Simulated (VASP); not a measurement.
Wanted: the native input for a VASP 6.6.1 run.

```yaml
Task: single point
Functional: r2SCAN
Potentials_or_basis: VASP PAW PBE potentials, release 64 (Li_sv)
Cutoff: 830 eV
k_mesh: 16 × 16 × 16
Occupations: gaussian, width 0.1 eV
Spin: no spin polarisation
Dipole_correction: no
Further_INCAR_settings: ALGO = Normal; EDIFF = 1e-06; NBANDS = 8
```

Li:

```
Li
1.0
     0.00000    2.14353    2.14353
     2.14353    0.00000    2.14353
     2.14353    2.14353    0.00000
Li
1
Direct
  0.00000 0.00000 0.00000
```

This isn't the form of Li at room conditions, which is bcc.

One way to write it, as run:

POSCAR

```
Li
1.0
    0.0000000000      2.1435335537      2.1435335537
    2.1435335537      0.0000000000      2.1435335537
    2.1435335537      2.1435335537      0.0000000000
Li
1
Direct
    0.0000000000      0.0000000000      0.0000000000
```

INCAR.step1

```
SYSTEM = Li
PREC = Accurate
ENCUT = 830
ISMEAR = 0
SIGMA = 0.1
LREAL = .FALSE.
LASPH = .TRUE.
NELM = 120
NBANDS = 8
GGA = PE
ALGO = Normal
EDIFF = 1E-5
LWAVE = .TRUE.
LCHARG = .FALSE.
GGA_COMPAT = .FALSE.
```

INCAR.step2

```
SYSTEM = Li
PREC = Accurate
ENCUT = 830
EDIFF = 1E-6
ISMEAR = 0
SIGMA = 0.1
LREAL = .FALSE.
LASPH = .TRUE.
NELM = 120
ALGO = Normal
ISIF = 2
LWAVE = .FALSE.
LCHARG = .FALSE.
METAGGA = R2SCAN
LMIXTAU = .TRUE.
NBANDS = 8
ISTART = 1
GGA_COMPAT = .FALSE.
```

KPOINTS

```
regular mesh
0
G
  16 16 16
  0 0 0
```

Potentials or basis: VASP PAW PBE potentials, release 64 (Li_sv).

Command:

```sh
$ cat potpaw_PBE.64/Li_sv/POTCAR > POTCAR
$ cp INCAR.step1 INCAR
$ mpirun -np 1 vasp_std > vasp.out
$ cp INCAR.step2 INCAR
$ mpirun -np 1 vasp_std > vasp.out
```

Results of the run:

```
Pressure               : 0.4 GPa
Band gap on the k mesh : zero (an odd number of electrons rules out a gap without spin polarisation)
```

Caveat: the PAW data sets were made with another functional, which shifts forces and pressure a little.

Wall time 100 s on 1 thread of Intel Xeon 8481C, on a shared host, peak memory 0.18 GiB.
